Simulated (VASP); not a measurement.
# MoSe2 in VASP: further runs

Runs on MoSe2. Level: PBE+D3(BJ). Tasks: single point.

Program: VASP 6.6.1. These are calculated values, not measurements. Logs are shortened: lines on timing, memory, paths and dates and some standing lists are left out, and cuts for length are marked.

## Step 1: The cell of the first run

The cell holds a slab with vacuum, 3 atoms: a = 3.282 Å, b = 3.282 Å, c = 32.683 Å, α = 90.00°, β = 90.00°, γ = 120.00°.

## Step 2: Single point, PBE+D3(BJ)

Contents of INCAR:

```
SYSTEM = MoSe2
  PREC = Accurate
  ENCUT = 400
  EDIFF = 1E-6
  ISMEAR = 0
  SIGMA = 0.02
  LREAL = .False.
  LASPH = .True.
  NELM = 120
  ALGO = Normal
  ISIF = 2
  LWAVE = .False.
  LCHARG = .False.
  LDIPOL = .True.
  IDIPOL = 3
  DIPOL = 0.5 0.5 0.500
  GGA = PE
  IVDW = 12
  NBANDS = 20
  GGA_COMPAT = .False.
  NELMDL = -8
```

Contents of KPOINTS:

```
Automatic mesh
0
Gamma
  9 9 1
  0 0 0
```

Contents of POSCAR:

```
MoSe2
1.0
    3.2820000000      0.0000000000      0.0000000000
   -1.6410000000      2.8422953752      0.0000000000
    0.0000000000      0.0000000000     32.6832869434
Se Mo
2 1
Direct
    0.3333333333      0.6666666667      0.4505137511
    0.3333333333      0.6666666667      0.5494634071
    0.0000000000      0.0000000000      0.4999876807
```

Potentials or basis: VASP PAW PBE potentials, release 64 (Se, Mo_sv).

On the command line:

```
> cat potpaw_PBE.64/Se/POTCAR potpaw_PBE.64/Mo_sv/POTCAR > POTCAR
> mpirun -np 1 vasp_std > vasp.out
```

OUTCAR:

```text
SYSTEM = MoSe2
   PREC = Accurate
   ENCUT = 400
   EDIFF = 1E-6
   ISMEAR = 0
   LREAL = .False.
   LASPH = .True.
   NELM = 120
   ISIF = 2
   GGA = PE
   IVDW = 12
   NELMDL = -8
 IVDW          = 12

 ion  position               nearest neighbor table
   1  0.333  0.667  0.451-   3 2.49   3 2.49   3 2.49
   2  0.333  0.667  0.549-   3 2.49   3 2.49   3 2.49
   3  0.000  0.000  0.500-   1 2.49   1 2.49   1 2.49   2 2.49   2 2.49   2 2.49

  LATTYP: Found a hexagonal cell.
 ALAT       =     3.2820000000
 C/A-ratio  =     9.9583445897

  Lattice vectors:

 A1 = (   3.2820000000,   0.0000000000,   0.0000000000)
 A2 = (  -1.6410000000,   2.8422953752,   0.0000000000)
 A3 = (   0.0000000000,   0.0000000000,  32.6832869434)

Analysis of symmetry for initial positions (statically):
=====================================================================
 Subroutine PRICEL returns:
 Original cell was already a primitive cell.

 Routine SETGRP: Setting up the symmetry group for a
 hexagonal supercell.

 Subroutine GETGRP returns: Found 12 space group operations
 (whereof  6 operations were pure point group operations)
 out of a pool of 24 trial point group operations.

The static configuration has the point symmetry C_3v.
 The point group associated with its full space group is D_3h.

Analysis of symmetry for dynamics (positions and initial velocities):
=====================================================================
 Subroutine PRICEL returns:
 Original cell was already a primitive cell.

 Routine SETGRP: Setting up the symmetry group for a
 hexagonal supercell.

 Subroutine GETGRP returns: Found 12 space group operations
 (whereof  6 operations were pure point group operations)
 out of a pool of 24 trial point group operations.

The dynamic configuration has the point symmetry C_3v.
 The point group associated with its full space group is D_3h.

 Subroutine INISYM returns: Found 12 space group operations
 (whereof  6 operations are pure point group operations),
 and found     1 'primitive' translations

----------------------------------------------------------------------------------------

                                     Primitive cell

  volume of cell :     304.8832

  direct lattice vectors                    reciprocal lattice vectors
     3.282000000  0.000000000  0.000000000     0.304692261  0.175914159  0.000000000
    -1.641000000  2.842295375  0.000000000     0.000000000  0.351828318  0.000000000
     0.000000000  0.000000000 32.683286943     0.000000000  0.000000000  0.030596678

  length of vectors
     3.282000000  3.282000000 32.683286943     0.351828318  0.351828318  0.030596678

  position of ions in fractional coordinates (direct lattice)
     0.333333333  0.666666667  0.450513751
     0.333333333  0.666666667  0.549463407
     0.000000000  0.000000000  0.499987681

  ion indices of the primitive-cell ions
   primitive index   ion index
                 1           1
                 2           2
                 3           3

----------------------------------------------------------------------------------------

 KPOINTS: Automatic mesh

Automatic generation of k-mesh.
 Grid dimensions read from file:
 generate k-points for:    9    9    1

 Generating k-lattice:

  Cartesian coordinates                     Fractional coordinates (reciprocal lattice)
     0.033854696  0.019546018  0.000000000     0.111111111 -0.000000000  0.000000000
     0.000000000  0.039092035  0.000000000     0.000000000  0.111111111  0.000000000
     0.000000000  0.000000000  0.030596678     0.000000000  0.000000000  1.000000000

  Length of vectors
     0.039092035  0.039092035  0.030596678

  Shift w.r.t. Gamma in fractional coordinates (k-lattice)
     0.000000000  0.000000000  0.000000000

 Subroutine IBZKPT returns following result:
 ===========================================

 Found     12 irreducible k-points:

 Following reciprocal coordinates:
            Coordinates               Weight
  0.000000  0.000000  0.000000      1.000000
  0.111111  0.000000  0.000000      6.000000
  0.222222  0.000000  0.000000      6.000000
  0.333333  0.000000  0.000000      6.000000
  0.444444  0.000000  0.000000      6.000000
  0.111111  0.111111  0.000000      6.000000
  0.222222  0.111111  0.000000     12.000000
  0.333333  0.111111  0.000000     12.000000
  0.444444  0.111111  0.000000      6.000000
  0.222222  0.222222  0.000000      6.000000
  0.333333  0.222222  0.000000     12.000000
  0.333333  0.333333  0.000000      2.000000
   k-points           NKPTS =     12   k-points in BZ     NKDIM =     12   number of bands    NBANDS=     20
   number of dos      NEDOS =    301   number of ions     NIONS =      3
   total plane-waves  NPLWV = 124416
   dimension x,y,z NGX =    24 NGY =   24 NGZ =  216
   dimension x,y,z NGXF=    48 NGYF=   48 NGZF=  432
   ions per type =               2   1
   NGX,Y,Z   is equivalent  to a cutoff of  12.16, 12.16, 10.99 a.u.
   NGXF,Y,Z  is equivalent  to a cutoff of  24.31, 24.31, 21.97 a.u.
 SYSTEM =  MoSe2
   PREC   = accura    normal or accurate (medium, high low for compatibility)
   ISTART =      0    job   : 0-new  1-cont  2-samecut
   ICHARG =      2    charge: 1-file 2-atom 10-const
   ISPIN  =      1    spin polarized calculation?
   LNONCOLLINEAR =      F non collinear calculations
   LSORBIT =      F    spin-orbit coupling
   LASPH  =      T    aspherical Exc in radial PAW
   ENCUT  =  400.0 eV  29.40 Ry    5.42 a.u.   5.35  5.35 53.30*2*pi/ulx,y,z
   NELM   =    120;   NELMIN=  2; NELMDL= -8     # of ELM steps
   EDIFF  = 0.1E-05   stopping-criterion for ELM
   LREAL  =      F    real-space projection
   EDIFFG = 0.1E-04   stopping-criterion for IOM
   NSW    =      0    number of steps for IOM
   IBRION =     -1    ionic relax: 0-MD 1-quasi-New 2-CG
   NFREE  =      0    steps in history (QN), initial steepest desc. (CG)
   ISIF   =      2    stress and relaxation
   ISYM   =      2    0-nonsym 1-usesym 2-fastsym
   POTIM  = 0.5000    time-step for ionic-motion
   TEBEG  =    0.0;   TEEND  =   0.0 temperature during run
   PSTRESS=    0.0 pullay stress
   NELECT =      26.0000    total number of electrons
   NUPDOWN=      -1.0000    fix difference up-down
   EMIN   =  10.00;   EMAX   =-10.00  energy-range for DOS
   EFERMI =   0.00;   METHOD = LEGACY
   ISMEAR =     0;   SIGMA  =   0.02  broadening in eV -4-tet -1-fermi 0-gaus
   EFERMI_NEDOS =   21; number of points for ismear=-14 and -15
   IALGO  =     38    algorithm
   IMIX   =      4    mixing-type and parameters
     AMIX     =   0.40;   BMIX     =  1.00
     AMIX_MAG =   1.60;   BMIX_MAG =  1.00
  volume/ion in A,a.u.               =     101.63       685.82
  Fermi-wavevector in a.u.,A,eV,Ry     =   0.720590  1.361717  7.064820  0.519250
  Thomas-Fermi vector in A             =   1.810081
   LORBIT       =      0    0 simple, 1 ext, 2 COOP (PROOUT), +10 PAW based schemes
   GGA     = PE    functional components
   LHFCALC =     F    Hartree Fock is set to
   AEXX    =    0.0000 exact exchange contribution
   IVDW    =    12    specifies the selected vdW correction
   LEPSILON=     F    determine dielectric tensor
   LRPA    =     F    only Hartree local field effects (RPA)
 non-spin polarized calculation
 Gauss-broadening in eV      SIGMA  =   0.02
  energy-cutoff  :      400.00
  volume of cell :      304.88
 maximum number of plane-waves:      5615
 NGX is ok and might be reduce to    24
   NGX = 11   NGY = 11   NGZ =107

 dipolmoment           0.000000      0.000000      0.000000 electrons x Angstroem

 number of electron      26.0000008 magnetization

 dipolmoment           0.000000      0.000000     -0.000416 electrons x Angstroem

 Free energy of the ion-electron system (eV)
  ---------------------------------------------------
  ext. energy  EPLUGINS =         0.00000000
  ---------------------------------------------------
  free energy    TOTEN  =       -19.89714464 eV

  energy without entropy =      -19.89714464  energy(sigma->0) =      -19.89714464

 E-fermi :  -3.0383     XC(G=0):  -2.4428

 val. band max:       -3.1389380001   @ k =   0.3333   0.3333   0.0000
 cond. band min:      -1.6627792387   @ k =   0.3333   0.3333   0.0000
 fundamental gap:      1.4761587614
 Fermi energy:        -3.0383357106

 k-point     1 :       0.0000    0.0000    0.0000
  band No.  band energies     occupation
      1     -63.8630      2.00000
      2     -38.0497      2.00000
      3     -37.8672      2.00000
      4     -37.8672      2.00000
      5     -17.5294      2.00000
      6     -16.3481      2.00000
[... 12 lines left out ...]
     19       1.8950      0.00000
     20       2.2968      0.00000

 k-point     2 :       0.1111    0.0000    0.0000
  band No.  band energies     occupation
      1     -63.8600      2.00000
      2     -38.0424      2.00000
      3     -37.9008      2.00000
      4     -37.8748      2.00000
      5     -17.3556      2.00000
      6     -16.2616      2.00000
[... 12 lines left out ...]
     19       2.1315      0.00000
     20       2.5378      0.00000

 k-point     3 :       0.2222    0.0000    0.0000
  band No.  band energies     occupation
      1     -63.8523      2.00000
      2     -38.0241      2.00000
      3     -37.9855      2.00000
      4     -37.8941      2.00000
      5     -16.8793      2.00000
      6     -16.0253      2.00000
[... 12 lines left out ...]
     19       2.7994      0.00000
     20       3.2232      0.00000

 k-point     4 :       0.3333    0.0000    0.0000
  band No.  band energies     occupation
      1     -63.8435      2.00000
      2     -38.0799      2.00000
      3     -38.0032      2.00000
      4     -37.9159      2.00000
      5     -16.2494      2.00000
      6     -15.7189      2.00000
[... 153 lines left out ...]
 k-point    11 :       0.3333    0.2222    0.0000
  band No.  band energies     occupation
      1     -63.8353      2.00000
      2     -38.1080      2.00000
      3     -37.9976      2.00000
      4     -37.9835      2.00000
      5     -15.5566      2.00000
      6     -15.3662      2.00000
[... 12 lines left out ...]
     19       4.9076      0.00000
     20       5.3582      0.00000

 k-point    12 :       0.3333    0.3333    0.0000
  band No.  band energies     occupation
      1     -63.8338      2.00000
      2     -38.0825      2.00000
      3     -38.0437      2.00000
      4     -37.9799      2.00000
      5     -15.4203      2.00000
      6     -15.2897      2.00000
[... 12 lines left out ...]
     19       3.9293      0.00000
     20       5.9501      0.00000

------------------------ aborting loop because EDIFF is reached ----------------------------------------

 vacuum level on the upper side and lower side of the slab       (xc-potential included)        -0.100        -0.091

 Edisp (eV)   -1.05561

 E8    (eV) :    -0.4857

  FORCE on cell =-STRESS in cart. coord.  units (eV):
  Direction    XX          YY          ZZ          XY          YZ          ZX
  --------------------------------------------------------------------------------------
  -------------------------------------------------------------------------------------
  Total       1.21797     1.21797     3.36675     0.00000    -0.00000     0.00000
  in kB       6.40051     6.40051    17.69243     0.00000    -0.00000     0.00000
  external pressure =       10.16 kB  Pullay stress =        0.00 kB

 VOLUME and BASIS-vectors are now :
 -----------------------------------------------------------------------------
  energy-cutoff  :      400.00
  volume of cell :      304.88
      direct lattice vectors                 reciprocal lattice vectors
     3.282000000  0.000000000  0.000000000     0.304692261  0.175914159  0.000000000
    -1.641000000  2.842295375  0.000000000     0.000000000  0.351828318  0.000000000
     0.000000000  0.000000000 32.683286943     0.000000000  0.000000000  0.030596678

 POSITION                                       TOTAL-FORCE (eV/Angst)
 -----------------------------------------------------------------------------------
     -0.00000      1.89486     14.72427         0.000000     -0.000000     -1.079777
     -0.00000      1.89486     17.95827        -0.000000     -0.000000      1.079777
      0.00000      0.00000     16.34124         0.000000      0.000000     -0.000000
 -----------------------------------------------------------------------------------
    total drift:                                0.000000     -0.000000     -0.047832

  FREE ENERGIE OF THE ION-ELECTRON SYSTEM (eV)
  ---------------------------------------------------
  free  energy   TOTEN  =       -20.9527520757 eV

  energy  without entropy=      -20.9527520757  energy(sigma->0) =      -20.95275208

 vacuum level on the upper side and lower side of the slab         2.206         2.215
```

Run time: 85 s. Hardware: 1 thread of Intel Xeon Platinum 8259CL at 2.50GHz (Skylake/Cascade Lake), shared host; peak memory 0.37 GiB.

Results:

| Item | Value |
| --- | --- |
| Free energy | -20.9528 eV |
| Largest force | 1.080 eV/Å |
| Band gap on the k mesh | 1.48 eV |
| Dispersion energy per atom | -0.352 eV |

Forces on the atoms (eV/Å):
```
Se   0.000  0.000 -1.080
Se   0.000  0.000  1.080
Mo   0.000  0.000  0.000
```

[end of part 1 of 2]
